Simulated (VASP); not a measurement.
# Pb2Cl8 in VASP: single point with PBE

Aim: the single point of Pb2Cl8 with PBE.

All numbers are computed with VASP 6.6.1; they aren't measurements. Logs are shortened: lines on timing, memory, paths and dates and some standing lists are left out, and cuts for length are marked.

### Step 1. The cell of the first run

The cell holds a molecule in a box, 10 atoms: a = 12.700 Å, b = 12.470 Å, c = 15.460 Å, α = 90.00°, β = 90.00°, γ = 90.00°.

### Step 2. Single point, PBE

INCAR

```
SYSTEM = PbCl4
ALGO = Normal
EDIFF = 1E-6
ENCUT = 520
GGA = PE
ISIF = 2
ISMEAR = 0
LASPH = .True.
LCHARG = .False.
LREAL = .False.
LWAVE = .False.
NBANDS = 53
NELM = 100
PREC = Accurate
SIGMA = 0.01
```

KPOINTS

```
k-points
0
Gamma
  1 1 1
  0 0 0
```

POSCAR

```
PbCl4
1.0
   12.7000000000      0.0000000000      0.0000000000
    0.0000000000     12.4700000000      0.0000000000
    0.0000000000      0.0000000000     15.4600000000
Pb Cl
2 8
Direct
    0.5000015700      0.4473480400      0.6349683100
    0.5000015700      0.4473480400      0.3648887500
    0.6297503900      0.4367706500      0.4999282000
    0.3702535400      0.4367706500      0.4999282000
    0.5000015700      0.6387337600      0.6567619700
    0.3543307100      0.3608660800      0.7087833100
    0.6456732300      0.3608660800      0.7087833100
    0.5000015700      0.6387337600      0.3430944400
    0.3543307100      0.3608660800      0.2910737400
    0.6456732300      0.3608660800      0.2910737400
```

Potentials or basis: VASP PAW PBE potentials, release 64 (Pb_d, Cl).

On the command line:

```
> cat potpaw_PBE.64/Pb_d/POTCAR potpaw_PBE.64/Cl/POTCAR > POTCAR
> mpirun -np 1 vasp_gam > vasp.out
```

OUTCAR:

```text
SYSTEM = PbCl4
   EDIFF = 1E-6
   ENCUT = 520
   GGA = PE
   ISIF = 2
   ISMEAR = 0
   LASPH = .True.
   LREAL = .False.
   NELM = 100
   PREC = Accurate

 ion  position               nearest neighbor table
   1  0.500  0.447  0.635-   5 2.41   6 2.43   7 2.43   4 2.66   3 2.66
   2  0.500  0.447  0.365-   8 2.41   9 2.43  10 2.43   4 2.66   3 2.66
   3  0.630  0.437  0.500-   2 2.66   1 2.66
   4  0.370  0.437  0.500-   2 2.66   1 2.66
   5  0.500  0.639  0.657-   1 2.41
   6  0.354  0.361  0.709-   1 2.43
   7  0.646  0.361  0.709-   1 2.43
   8  0.500  0.639  0.343-   2 2.41
   9  0.354  0.361  0.291-   2 2.43
  10  0.646  0.361  0.291-   2 2.43

  LATTYP: Found a simple orthorhombic cell.
 ALAT       =    12.4700000000
 B/A-ratio  =     1.0184442662
 C/A-ratio  =     1.2397754611

  Lattice vectors:

 A1 = (   0.0000000000, -12.4700000000,   0.0000000000)
 A2 = (  12.7000000000,   0.0000000000,   0.0000000000)
 A3 = (   0.0000000000,   0.0000000000,  15.4600000000)

Analysis of symmetry for initial positions (statically):
=====================================================================
 Subroutine PRICEL returns:
 Original cell was already a primitive cell.

 Routine SETGRP: Setting up the symmetry group for a
 simple orthorhombic supercell.

 Subroutine GETGRP returns: Found  4 space group operations
 (whereof  2 operations were pure point group operations)
 out of a pool of  8 trial point group operations.

The static configuration has the point symmetry C_1h.
 The point group associated with its full space group is C_2v.

Analysis of symmetry for dynamics (positions and initial velocities):
=====================================================================
 Subroutine PRICEL returns:
 Original cell was already a primitive cell.

 Routine SETGRP: Setting up the symmetry group for a
 simple orthorhombic supercell.

 Subroutine GETGRP returns: Found  4 space group operations
 (whereof  2 operations were pure point group operations)
 out of a pool of  8 trial point group operations.

The dynamic configuration has the point symmetry C_1h.
 The point group associated with its full space group is C_2v.

 Subroutine INISYM returns: Found  4 space group operations
 (whereof  2 operations are pure point group operations),
 and found     1 'primitive' translations

----------------------------------------------------------------------------------------

                                     Primitive cell

  volume of cell :    2448.3847

  direct lattice vectors                    reciprocal lattice vectors
    12.700000000  0.000000000  0.000000000     0.078740157  0.000000000  0.000000000
     0.000000000 12.470000000  0.000000000     0.000000000  0.080192462  0.000000000
     0.000000000  0.000000000 15.460000000     0.000000000  0.000000000  0.064683053

  length of vectors
    12.700000000 12.470000000 15.460000000     0.078740157  0.080192462  0.064683053

  position of ions in fractional coordinates (direct lattice)
     0.500001570  0.447348040  0.634968310
     0.500001570  0.447348040  0.364888750
     0.629750390  0.436770650  0.499928200
     0.370253540  0.436770650  0.499928200
     0.500001570  0.638733760  0.656761970
     0.354330710  0.360866080  0.708783310
     0.645673230  0.360866080  0.708783310
     0.500001570  0.638733760  0.343094440
     0.354330710  0.360866080  0.291073740
     0.645673230  0.360866080  0.291073740

  ion indices of the primitive-cell ions
   primitive index   ion index
                 1           1
                 2           2
                 3           3
                 4           4
                 5           5
                 6           6
                 7           7
                 8           8
                 9           9
                10          10

----------------------------------------------------------------------------------------

 KPOINTS: k-points

Automatic generation of k-mesh.
 Grid dimensions read from file:
 generate k-points for:    1    1    1

 Generating k-lattice:

  Cartesian coordinates                     Fractional coordinates (reciprocal lattice)
     0.078740157  0.000000000  0.000000000     1.000000000  0.000000000  0.000000000
     0.000000000  0.080192462  0.000000000     0.000000000  1.000000000  0.000000000
     0.000000000  0.000000000  0.064683053     0.000000000  0.000000000  1.000000000

  Length of vectors
     0.078740157  0.080192462  0.064683053

  Shift w.r.t. Gamma in fractional coordinates (k-lattice)
     0.000000000  0.000000000  0.000000000

 Subroutine IBZKPT returns following result:
 ===========================================

 Found      1 irreducible k-points:

 Following reciprocal coordinates:
            Coordinates               Weight
  0.000000  0.000000  0.000000      1.000000
   k-points           NKPTS =      1   k-points in BZ     NKDIM =      1   number of bands    NBANDS=     53
   number of dos      NEDOS =    301   number of ions     NIONS =     10
   total plane-waves  NPLWV = ******
   dimension x,y,z NGX =    96 NGY =   96 NGZ =  120
   dimension x,y,z NGXF=   192 NGYF=  192 NGZF=  240
   ions per type =               2   8
   NGX,Y,Z   is equivalent  to a cutoff of  12.57, 12.80, 12.90 a.u.
   NGXF,Y,Z  is equivalent  to a cutoff of  25.13, 25.60, 25.81 a.u.
 SYSTEM =  PbCl4
   PREC   = accura    normal or accurate (medium, high low for compatibility)
   ISTART =      0    job   : 0-new  1-cont  2-samecut
   ICHARG =      2    charge: 1-file 2-atom 10-const
   ISPIN  =      1    spin polarized calculation?
   LNONCOLLINEAR =      F non collinear calculations
   LSORBIT =      F    spin-orbit coupling
   LASPH  =      T    aspherical Exc in radial PAW
   ENCUT  =  520.0 eV  38.22 Ry    6.18 a.u.  23.61 23.19 28.75*2*pi/ulx,y,z
   NELM   =    100;   NELMIN=  2; NELMDL= -5     # of ELM steps
   EDIFF  = 0.1E-05   stopping-criterion for ELM
   LREAL  =      F    real-space projection
   EDIFFG = 0.1E-04   stopping-criterion for IOM
   NSW    =      0    number of steps for IOM
   IBRION =     -1    ionic relax: 0-MD 1-quasi-New 2-CG
   NFREE  =      0    steps in history (QN), initial steepest desc. (CG)
   ISIF   =      2    stress and relaxation
   ISYM   =      2    0-nonsym 1-usesym 2-fastsym
   POTIM  = 0.5000    time-step for ionic-motion
   TEBEG  =    0.0;   TEEND  =   0.0 temperature during run
   PSTRESS=    0.0 pullay stress
   NELECT =      84.0000    total number of electrons
   NUPDOWN=      -1.0000    fix difference up-down
   EMIN   =  10.00;   EMAX   =-10.00  energy-range for DOS
   EFERMI =   0.00;   METHOD = LEGACY
   ISMEAR =     0;   SIGMA  =   0.01  broadening in eV -4-tet -1-fermi 0-gaus
   EFERMI_NEDOS =   21; number of points for ismear=-14 and -15
   IALGO  =     38    algorithm
   IMIX   =      4    mixing-type and parameters
     AMIX     =   0.40;   BMIX     =  1.00
     AMIX_MAG =   1.60;   BMIX_MAG =  1.00
  volume/ion in A,a.u.               =     244.84      1652.25
  Fermi-wavevector in a.u.,A,eV,Ry     =   0.531955  1.005249  3.850121  0.282976
  Thomas-Fermi vector in A             =   1.555218
   LORBIT       =      0    0 simple, 1 ext, 2 COOP (PROOUT), +10 PAW based schemes
   GGA     = PE    functional components
   LHFCALC =     F    Hartree Fock is set to
   AEXX    =    0.0000 exact exchange contribution
   IVDW    =     0    specifies the selected vdW correction
   LEPSILON=     F    determine dielectric tensor
   LRPA    =     F    only Hartree local field effects (RPA)
 non-spin polarized calculation
 Gauss-broadening in eV      SIGMA  =   0.01
  energy-cutoff  :      520.00
  volume of cell :     2448.38
 maximum number of plane-waves:     32935
 NGX is ok and might be reduce to    96
   NGX = 47   NGY = 47   NGZ = 57

 number of electron      83.9999991 magnetization

 Free energy of the ion-electron system (eV)
  ---------------------------------------------------
  ext. energy  EPLUGINS =         0.00000000
  ---------------------------------------------------
  free energy    TOTEN  =       -27.40677211 eV

  energy without entropy =      -27.40677211  energy(sigma->0) =      -27.40677211

 E-fermi :  -7.0525     XC(G=0):  -1.5495

 val. band max:       -7.1016509925   @ k =   0.0000   0.0000   0.0000
 cond. band min:      -5.2139855658   @ k =   0.0000   0.0000   0.0000
 fundamental gap:      1.8876654267
 Fermi energy:        -7.0525420976

 k-point     1 :       0.0000    0.0000    0.0000
  band No.  band energies     occupation
      1     -23.0683      2.00000
      2     -23.0496      2.00000
      3     -23.0104      2.00000
      4     -22.9936      2.00000
      5     -22.8102      2.00000
      6     -22.7588      2.00000
      7     -22.7403      2.00000
      8     -22.6771      2.00000
      9     -22.6252      2.00000
     10     -22.6128      2.00000
     11     -20.9751      2.00000
     12     -20.2818      2.00000
     13     -20.2385      2.00000
     14     -19.9546      2.00000
     15     -19.6301      2.00000
     16     -19.6297      2.00000
     17     -19.4737      2.00000
     18     -19.3109      2.00000
     19     -13.9199      2.00000
     20     -13.4299      2.00000
     21     -10.0198      2.00000
     22      -9.6824      2.00000
     23      -9.4900      2.00000
     24      -9.4006      2.00000
     25      -9.1926      2.00000
     26      -8.9957      2.00000
     27      -8.1722      2.00000
     28      -8.1160      2.00000
     29      -7.8938      2.00000
     30      -7.8386      2.00000
     31      -7.7825      2.00000
     32      -7.6605      2.00000
     33      -7.5934      2.00000
     34      -7.5829      2.00000
     35      -7.5202      2.00000
     36      -7.4824      2.00000
     37      -7.4127      2.00000
     38      -7.3712      2.00000
     39      -7.3652      2.00000
     40      -7.3311      2.00000
     41      -7.2034      2.00000
     42      -7.1017      2.00000
     43      -5.2140      0.00000
     44      -5.1809      0.00000
     45      -1.2250      0.00000
     46      -0.9759      0.00000
     47      -0.3978      0.00000
     48      -0.2747      0.00000
     49      -0.1875      0.00000
     50       0.0688      0.00000
     51       0.4777      0.00000
     52       0.8597      0.00000
     53       0.9493      0.00000

------------------------ aborting loop because EDIFF is reached ----------------------------------------

  FORCE on cell =-STRESS in cart. coord.  units (eV):
  Direction    XX          YY          ZZ          XY          YZ          ZX
  --------------------------------------------------------------------------------------
  -------------------------------------------------------------------------------------
  Total        0.9350797      0.3472955      1.9290466      0.0000000      0.0000000      0.0000000
  in kB        0.6118987      0.2272637      1.2623321      0.0000000      0.0000000      0.0000000
  external PRESSURE =       0.7004982 kB  Pullay stress =       0.0000000 kB

 VOLUME and BASIS-vectors are now :
 -----------------------------------------------------------------------------
  energy-cutoff  :      520.00
  volume of cell :     2448.38
      direct lattice vectors                 reciprocal lattice vectors
    12.700000000  0.000000000  0.000000000     0.078740157  0.000000000  0.000000000
     0.000000000 12.470000000  0.000000000     0.000000000  0.080192462  0.000000000
     0.000000000  0.000000000 15.460000000     0.000000000  0.000000000  0.064683053

 POSITION                                       TOTAL-FORCE (eV/Angst)
 -----------------------------------------------------------------------------------
      6.35002      5.57843      9.81661         0.000000      0.083748      0.000303
      6.35002      5.57843      5.64118         0.000000      0.083748     -0.000303
      7.99783      5.44653      7.72889         0.118403     -0.004881     -0.000000
      4.70222      5.44653      7.72889        -0.118403     -0.004881     -0.000000
      6.35002      7.96501     10.15354         0.000000      0.042753      0.029878
      4.50000      4.50000     10.95779        -0.088933     -0.060809      0.147289
      8.20005      4.50000     10.95779         0.088933     -0.060809      0.147289
      6.35002      7.96501      5.30424         0.000000      0.042753     -0.029878
      4.50000      4.50000      4.50000        -0.088933     -0.060809     -0.147289
      8.20005      4.50000      4.50000         0.088933     -0.060809     -0.147289
 -----------------------------------------------------------------------------------
    total drift:                               -0.210108     -0.001231      0.082346

  FREE ENERGIE OF THE ION-ELECTRON SYSTEM (eV)
  ---------------------------------------------------
  free  energy   TOTEN  =       -27.4067721111 eV

  energy  without entropy=      -27.4067721111  energy(sigma->0) =      -27.40677211
```

It took 4 min on 1 thread of Intel Xeon Platinum 8488C (Sapphire Rapids), shared host; peak memory 1.5 GiB.

What came out:

```
Free energy                     : -27.4068 eV
Largest force                   : 0.182 eV/Å
Gap between the frontier levels : 1.89 eV
```

Forces in eV/Å, atoms in the order of the input:
```
Pb   0.000  0.084  0.000
Pb   0.000  0.084  0.000
Cl   0.118 -0.005  0.000
Cl  -0.118 -0.005  0.000
Cl   0.000  0.043  0.030
Cl  -0.089 -0.061  0.147
Cl   0.089 -0.061  0.147
Cl   0.000  0.043 -0.030
Cl  -0.089 -0.061 -0.147
Cl   0.089 -0.061 -0.147
```

Levels at points of the mesh, in eV from the valence-band top:
| k point | band 39 | band 40 | band 41 | band 42 | band 43 | band 44 | band 45 | band 46 |
| --- | --- | --- | --- | --- | --- | --- | --- | --- |
| (0.00, 0.00, 0.00) | -0.26 | -0.23 | -0.10 | 0.00 | 1.89 | 1.92 | 5.88 | 6.13 |

Caveat: spin-orbit coupling is left out, which moves the levels of the heavy elements.
